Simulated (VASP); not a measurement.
Wanted: the native input for a VASP 6.6.1 run.

- Task: single point
- Functional: PBEsol
- Potentials or basis: VASP PAW PBE potentials, release 64 (Co_sv)
- Cutoff: 600 eV
- k mesh: 12 × 12 × 4
- Occupations: fermi-dirac, width 0.05 eV
- Spin: no spin polarisation
- Dipole correction: no
- Second run: valence_matched
- Further INCAR settings: ALGO = Normal; EDIFF = 1e-06; NBANDS = 42

The structure of Co lies in POSCAR:

```
Co
1.0
    2.4705617809      0.0000000000      0.0000000000
   -1.2352808905      2.1395692639      0.0000000000
    0.0000000000      0.0000000000      8.0882338000
Co
4
Direct
    0.6666666667      0.3333333333      0.7500000000
    0.0000000000      0.0000000000      0.5000000000
    0.3333333333      0.6666666667      0.2500000000
    0.0000000000      0.0000000000      0.0000000000
```

The input as run:

INCAR

```
  ALGO = Normal
  EDIFF = 1E-6
  ENCUT = 600
  GGA = PS
  GGA_COMPAT = F
  ISIF = 2
  ISMEAR = -1
  LASPH = T
  LCHARG = T
  LELF = T
  LREAL = F
  LVHAR = T
  LWAVE = F
  NBANDS = 42
  NELM = 120
  PREC = Accurate
  SIGMA = 0.05
```

KPOINTS

```
k-points
0
Gamma
  12 12 4
```

Potentials or basis: VASP PAW PBE potentials, release 64 (Co_sv).

Run with:

```sh
$ cat potpaw_PBE.64/Co_sv/POTCAR > POTCAR
$ mpirun -np 1 vasp_std > vasp.out
```

It gave:

```
Pressure               : -22.2 GPa
Band gap on the k mesh : zero (band 34 reaches 12.40 eV, above the bottom of band 35 at 11.29 eV)
```

Caveat: the PAW data sets were made with another functional, which shifts forces and pressure a little; the run has no spin polarisation.

It took 2.5 min on 1 thread of Intel(R) Xeon(R) Platinum 8259CL CPU @ 2.50GHz (Skylake/Cascade Lake), with other jobs on the host, peak memory 0.22 GiB.
